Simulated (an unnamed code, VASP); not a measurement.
One calculation of MnO, two programs

The input INCAR:

```
ALGO = Normal
EDIFF = 1E-8
ENCUT = 520
GGA = PE
ISIF = 2
ISMEAR = -1
ISPIN = 2
LASPH = T
LCHARG = F
LEFG = T
LMAXMIX = 4
LORBIT = 11
LREAL = F
LWAVE = F
MAGMOM = 4 0
NBANDS = 20
NELM = 150
PREC = Accurate
SIGMA = 0.05
```

File KPOINTS:

```
k-points
0
Gamma
  16 16 16
```

File POSCAR:

```
MnO
1.0
    0.0222200000      2.2331100000      2.2331100000
    2.2331100000      0.0222200000      2.2331100000
    2.2331100000      2.2331100000      0.0222200000
Mn O
1 1
Direct
    0.0000000000      0.0000000000      0.0000000000
    0.5000000000      0.5000000000      0.5000000000
```

Input for the unnamed code:

```yaml
crystal:
  lattice:
    - [0.02222, 2.23311, 2.23311]
    - [2.23311, 0.02222, 2.23311]
    - [2.23311, 2.23311, 0.02222]
  atoms:
    - { symbol: Mn, position: [0.0, 0.0, 0.0], spin: 4.0 }
    - { symbol: O, position: [0.5, 0.5, 0.5] }
magnetization:
  spin_polarized: true
kpoints:
  mp_grid: { grid: [16, 16, 16] }
scf:
  occupations: { method: fermi_dirac, width: 0.05 }
hamiltonian:
  xc: pbe
  pseudopotentials: { kind: paw }
output:
  forces: true
  stress: true
  eigenvalues: true
  efg: { contact_densities: true }
  write_density: true
  write_potential: true
  elf: true
  volumetric_format: npy
```

Change from the starting cell: equal xy, yz and zx shear strains of +1 %, PAW files.

Alike in both runs: task electric field gradients; functional PBE; k mesh 16 × 16 × 16; occupations fermi-dirac, width 0.05 eV; collinear spin.

```csv
,VASP,unnamed code
version,VASP 6.6.1,unnamed code
potentials or method,"VASP PAW PBE potentials, release 64 (Mn_pv, O)","PAW with the unnamed code's default frozen-core files, scalar-relativistic"
plane-wave cutoff (eV),520,420
valence electrons in the cell,19,21
```

The unnamed code gave:

| Property | Result |
| --- | --- |
| pressure (GPa) | -0.1 |
| traceless stress, the component that is largest in VASP (GPa) | -0.65 |
| net moment per atom (μB) | 2.38 |
| size of the moment on the site where the two differ most (μB) | 4.04 |
| size of Vzz on the site where it differs most (V/Å²) | 1.7 |

Question: What did VASP give for the same quantities?

Answer: Pressure (GPa): 0.1; traceless stress, the component that is largest in VASP (GPa): -0.65; net moment per atom (μB): 2.38; size of the moment on the site where the two differ most (μB): 4.33; size of Vzz on the site where it differs most (V/Å²): 1.5.

Site moments also hang on the region over which each program counts them. VASP's potentials hold 19 valence electrons a cell and the unnamed code's 21, so a difference there can come from the potentials and not from the codes.

How long it took:

|  | unnamed code | VASP |
| --- | --- | --- |
| wall time | 25 s | not given |
| run on | 1 thread | 1 core |
| processor | Intel Xeon Platinum 8488C (Sapphire Rapids) | Intel Xeon Platinum 8488C (Sapphire Rapids) |
| launch command | `dft run input.yaml --threads 1 --pin off --max-ram 3072MiB --backend cpu --events-out ev --progress --plain --runs-dir out` | `mpirun -np 1 vasp_std > vasp.out` |

Each run was timed once on a host shared with other jobs, which can slow it. A run may also have computed things that aren't shown. The unnamed code was a development build. These times show the scale of the cost.
